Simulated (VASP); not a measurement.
# C (Fd-3m) in VASP: dielectric tensor with HSE06

Aim: the dielectric tensor of C with HSE06.

All numbers are computed with VASP 6.6.1; they aren't measurements. Logs are shortened: lines on timing, memory, paths and dates and some standing lists are left out, and cuts for length are marked.

**1. The cell of the first run**

The structure is cubic, space group Fd-3m (No. 227). Conventional cell: a = 3.567 Å, b = 3.567 Å, c = 3.567 Å, α = 90.00°, β = 90.00°, γ = 90.00°. C (site symmetry -43m) has 4 C at 1.54 Å within 2.1 Å.

**2. Dielectric tensor, HSE06, collinear spin, zero start**

Input file POSCAR:

```
C
1.0
    0.0000000000      1.7833700000      1.7833700000
    1.7833700000      0.0000000000      1.7833700000
    1.7833700000      1.7833700000      0.0000000000
C
2
Direct
    0.7500000000      0.7500000000      0.7500000000
    0.5000000000      0.5000000000      0.5000000000
```

Input file INCAR.step1:

```
PREC = Accurate ; ENCUT = 520
ISMEAR = 0 ; SIGMA = 0.01
LREAL = F ; LASPH = T
NELM = 150 ; ALGO = Normal
ISIF = 2 ; LWAVE = T
LCHARG = F ; ISPIN = 2
MAGMOM = 0 0 ; LORBIT = 11
GGA = PE ; EDIFF = 1E-5
NBANDS = 15
```

Input file INCAR.step2:

```
PREC = Accurate ; ENCUT = 520
EDIFF = 1E-8 ; ISMEAR = 0
SIGMA = 0.01 ; LREAL = F
LASPH = T ; NELM = 150
ALGO = Normal ; ISIF = 2
LWAVE = F ; LCHARG = F
ISPIN = 2 ; MAGMOM = 0 0
LORBIT = 11 ; GGA = PE
LHFCALC = T ; HFSCREEN = 0.2079
PRECFOCK = Normal ; LCALCEPS = T
ISTART = 1
```

Input file KPOINTS:

```
Automatic mesh
0
Gamma
  7 7 7
```

Potentials or basis: VASP PAW PBE potentials, release 64 (C).

Command:

```bash
$ cat potpaw_PBE.64/C/POTCAR > POTCAR
$ cp INCAR.step1 INCAR
$ mpirun -np 1 vasp_std > vasp.out
$ cp INCAR.step2 INCAR
$ mpirun -np 1 vasp_std > vasp.out
```

OUTCAR:

```text
PREC = Accurate
   ENCUT = 520
   EDIFF = 1E-8
   ISMEAR = 0
   LREAL = F
   LASPH = T
   NELM = 150
   ISIF = 2
   ISPIN = 2
   LORBIT = 11
   GGA = PE
   LHFCALC = T
   HFSCREEN = 0.2079
   PRECFOCK = Normal
   ISTART = 1

 ion  position               nearest neighbor table
   1  0.750  0.750  0.750-   2 1.54   2 1.54   2 1.54   2 1.54
   2  0.500  0.500  0.500-   1 1.54   1 1.54   1 1.54   1 1.54

  LATTYP: Found a face centered cubic cell.
 ALAT       =     3.5667400000

  Lattice vectors:

 A1 = (   0.0000000000,   1.7833700000,   1.7833700000)
 A2 = (   1.7833700000,   0.0000000000,   1.7833700000)
 A3 = (   1.7833700000,   1.7833700000,   0.0000000000)

Analysis of symmetry for initial positions (statically):
=====================================================================
 Subroutine PRICEL returns:
 Original cell was already a primitive cell.

 Routine SETGRP: Setting up the symmetry group for a
 face centered cubic supercell.

 Subroutine GETGRP returns: Found 48 space group operations
 (whereof 24 operations were pure point group operations)
 out of a pool of 48 trial point group operations.

The static configuration has the point symmetry T_d .
 The point group associated with its full space group is O_h .

Analysis of symmetry for dynamics (positions and initial velocities):
=====================================================================
 Subroutine PRICEL returns:
 Original cell was already a primitive cell.

 Routine SETGRP: Setting up the symmetry group for a
 face centered cubic supercell.

 Subroutine GETGRP returns: Found 48 space group operations
 (whereof 24 operations were pure point group operations)
 out of a pool of 48 trial point group operations.

The dynamic configuration has the point symmetry T_d .
 The point group associated with its full space group is O_h .

Analysis of structural, dynamic, and magnetic symmetry:
=====================================================================
 Subroutine PRICEL returns:
 Original cell was already a primitive cell.

 Routine SETGRP: Setting up the symmetry group for a
 face centered cubic supercell.

 Subroutine GETGRP returns: Found 48 space group operations
 (whereof 24 operations were pure point group operations)
 out of a pool of 48 trial point group operations.

The overall configuration has the point symmetry T_d .
 The point group associated with its full space group is O_h .

 Subroutine INISYM returns: Found 48 space group operations
 (whereof 24 operations are pure point group operations),
 and found     1 'primitive' translations

----------------------------------------------------------------------------------------

                                     Primitive cell

  volume of cell :      11.3437

  direct lattice vectors                    reciprocal lattice vectors
     0.000000000  1.783370000  1.783370000    -0.280368067  0.280368067  0.280368067
     1.783370000  0.000000000  1.783370000     0.280368067 -0.280368067  0.280368067
     1.783370000  1.783370000  0.000000000     0.280368067  0.280368067 -0.280368067

  length of vectors
     2.522066041  2.522066041  2.522066041     0.485611737  0.485611737  0.485611737

  position of ions in fractional coordinates (direct lattice)
     0.750000000  0.750000000  0.750000000
     0.500000000  0.500000000  0.500000000

  ion indices of the primitive-cell ions
   primitive index   ion index
                 1           1
                 2           2

----------------------------------------------------------------------------------------

 KPOINTS: Automatic mesh

Automatic generation of k-mesh.
 Grid dimensions read from file:
 generate k-points for:    7    7    7

 Generating k-lattice:

  Cartesian coordinates                     Fractional coordinates (reciprocal lattice)
    -0.040052581  0.040052581  0.040052581     0.142857143  0.000000000  0.000000000
     0.040052581 -0.040052581  0.040052581     0.000000000  0.142857143  0.000000000
     0.040052581  0.040052581 -0.040052581     0.000000000  0.000000000  0.142857143

  Length of vectors
[... 81 lines left out ...]
   NKREDZ  =     1    reduce k-point grid by
   AEXX    =    0.2500 exact exchange contribution
   HFSCREEN=    0.2079 screening length (either q_TF or 0.3 A-1)
   HFSCREENC=   0.2079 screening length for correlation (either q_TF or 0.3 A-1)
   ENCUTFOCK=  -1.0 apply spherical cutoff to Coloumb kernel
   IVDW    =     0    specifies the selected vdW correction
   LEPSILON=     F    determine dielectric tensor
   LRPA    =     F    only Hartree local field effects (RPA)
   LRPA       =     F
 spin polarized calculation
 Gauss-broadening in eV      SIGMA  =   0.01
  energy-cutoff  :      520.00
  volume of cell :       11.34
 maximum number of plane-waves:       314
  NGX = 16; NGY = 16; NGZ = 16

 number of electron       7.9999999 magnetization       0.0000000

 number of electron       7.9999999 magnetization      -0.0000000

 Free energy of the ion-electron system (eV)
  ---------------------------------------------------
  ext. energy  EPLUGINS =         0.00000000
  ---------------------------------------------------
  free energy    TOTEN  =       -21.04681560 eV

  energy without entropy =      -21.04681560  energy(sigma->0) =      -21.04681560

 E-fermi :   9.1891     XC(G=0): -10.8230

 val. band max:        9.1126516719   @ k =   0.0000   0.0000   0.0000
 cond. band min:   10000.0000000000   @ k =   0.0000   0.0000   0.0000
 fundamental gap:   9990.8873483281
 Fermi energy:         9.1891404426

 spin component 1

 k-point     1 :       0.0000    0.0000    0.0000
  band No.  band energies     occupation
      1     -14.4224      1.00000
      2       9.1126      1.00000
      3       9.1126      1.00000
      4       9.1127      1.00000
      5   10000.0000      0.00000
      6   10000.0000      0.00000
      7   10000.0000      0.00000
      8   10000.0000      0.00000
[... 243 lines left out ...]
 k-point    24 :       0.2857    0.2857    0.2857
  band No.  band energies     occupation
      1     -12.0063      1.00000
      2       0.5645      1.00000
      3       6.9235      1.00000
      4       6.9235      1.00000
      5   10000.0000      0.00000
      6   10000.0000      0.00000
      7   10000.0000      0.00000
      8   10000.0000      0.00000

 [... further k-points ...]

 spin component 2

 k-point     1 :       0.0000    0.0000    0.0000
  band No.  band energies     occupation
      1     -14.4224      1.00000
      2       9.1126      1.00000
      3       9.1126      1.00000
      4       9.1127      1.00000
      5   10000.0000      0.00000
      6   10000.0000      0.00000
      7   10000.0000      0.00000
      8   10000.0000      0.00000
[... 243 lines left out ...]
 k-point    24 :       0.2857    0.2857    0.2857
  band No.  band energies     occupation
      1     -12.0063      1.00000
      2       0.5645      1.00000
      3       6.9235      1.00000
      4       6.9235      1.00000
      5   10000.0000      0.00000
      6   10000.0000      0.00000
      7   10000.0000      0.00000
      8   10000.0000      0.00000

 [... further k-points ...]

------------------------ aborting loop because EDIFF is reached ----------------------------------------

            Ionic dipole moment: p[ion]=(   -10.70022   -10.70022   -10.70022 ) |e| Angst

 Total electronic dipole moment: p[elc]=(     0.00000     0.00000     0.00287 ) |e| Angst

 MACROSCOPIC STATIC DIELECTRIC TENSOR (including local field effects)
 ------------------------------------------------------
           5.584788     0.000000     0.000000
           0.000000     5.584788     0.000000
          -0.000000     0.000000     5.584788
 ------------------------------------------------------

 PIEZOELECTRIC TENSOR (including local field effects) (e Angst)
          XX          YY          ZZ          XY          YZ          ZX
  --------------------------------------------------------------------------------
  x     0.00000     0.00000     0.00000     0.00000    -0.00000     0.00000
  y     0.00000     0.00000     0.00000    -0.00000     0.00000    -0.00000
  z     0.00000     0.00000     0.00000    -0.00000     0.00000     0.00000

 PIEZOELECTRIC TENSOR (including local field effects) (C/m^2)
          XX          YY          ZZ          XY          YZ          ZX
  --------------------------------------------------------------------------------
  x     0.00000     0.00000     0.00000     0.00000    -0.00000     0.00000
  y     0.00000     0.00000     0.00000    -0.00000     0.00000    -0.00000
  z     0.00000     0.00000     0.00000    -0.00000     0.00000     0.00000

 BORN EFFECTIVE CHARGES (including local field effects) (in |e|, cummulative output)
 ---------------------------------------------------------------------------------
 ion    1
    1    -0.00000    -0.00000    -0.00000
    2    -0.00000     0.00000    -0.00000
    3    -0.00000     0.00000     0.00000
 ion    2
    1     0.00000     0.00000     0.00000
    2     0.00000    -0.00000     0.00000
    3     0.00000     0.00000    -0.00000

  FORCE on cell =-STRESS in cart. coord.  units (eV):
  Direction    XX          YY          ZZ          XY          YZ          ZX
  --------------------------------------------------------------------------------------
  -------------------------------------------------------------------------------------
  Total       -0.5155931     -0.5155931     -0.5155931      0.0000000      0.0000000      0.0000000
  in kB      -72.8221128    -72.8221128    -72.8221128      0.0000000      0.0000000      0.0000000
  external PRESSURE =     -72.8221128 kB  Pullay stress =       0.0000000 kB

 VOLUME and BASIS-vectors are now :
 -----------------------------------------------------------------------------
  energy-cutoff  :      520.00
  volume of cell :       11.34
      direct lattice vectors                 reciprocal lattice vectors
     0.000000000  1.783370000  1.783370000    -0.280368067  0.280368067  0.280368067
     1.783370000  0.000000000  1.783370000     0.280368067 -0.280368067  0.280368067
     1.783370000  1.783370000  0.000000000     0.280368067  0.280368067 -0.280368067

 POSITION                                       TOTAL-FORCE (eV/Angst)
 -----------------------------------------------------------------------------------
      2.67505      2.67505      2.67505        -0.000000     -0.000000     -0.000000
      1.78337      1.78337      1.78337         0.000000      0.000000      0.000000
 -----------------------------------------------------------------------------------
    total drift:                                0.000000     -0.000000      0.000000

  FREE ENERGIE OF THE ION-ELECTRON SYSTEM (eV)
  ---------------------------------------------------
  free  energy   TOTEN  =       -21.0468156004 eV

  energy  without entropy=      -21.0468156004  energy(sigma->0) =      -21.04681560

 total charge

# of ion       s       p       d       tot
------------------------------------------
    1        0.834   1.742   0.000   2.576
    2        0.834   1.742   0.000   2.576
--------------------------------------------------
tot          1.667   3.484   0.000   5.151

 magnetization (x)

# of ion       s       p       d       tot
------------------------------------------
    1       -0.000   0.000   0.000  -0.000
    2       -0.000   0.000   0.000  -0.000
--------------------------------------------------
tot         -0.000   0.000   0.000  -0.000
```

Run time: 2.1 h. Hardware: 1 thread of Intel Xeon Platinum 8488C (Sapphire Rapids), shared host; peak memory 0.3 GiB.

Results:

| Item | Value |
| --- | --- |
| Band gap on the k mesh | 5.40 eV (least direct gap 6.97 eV) |
| Net moment | 0.00 μB per cell |
| Valence electrons inside the program's atomic spheres | C 2.58 |
| Electronic dielectric tensor (diagonal) | 5.58 |
| Born charges (mean of the diagonal) | C +0.00 e |

Electronic dielectric tensor:
```
5.58 0.00 0.00
0.00 5.58 0.00
0.00 0.00 5.58
```

Born effective charge tensors (e):
atom 1, C
```
0.00 0.00 0.00
0.00 0.00 0.00
0.00 0.00 0.00
```
atom 2, C
```
0.00 0.00 0.00
0.00 0.00 0.00
0.00 0.00 0.00
```

Dipole moments of the cell (e·Å, modulo the quantum): ionic -10.700, -10.700, -10.700; electronic 0.000, 0.000, 0.003

Caveat: the k points lie up to 0.44 Å⁻¹ apart; the PAW data sets were made with another functional, which shifts forces and pressure a little; an odd mesh through Γ misses points on the zone boundary, where band edges can lie.

The gap in the log of VASP goes by the Fermi energy; the results here count the filled bands.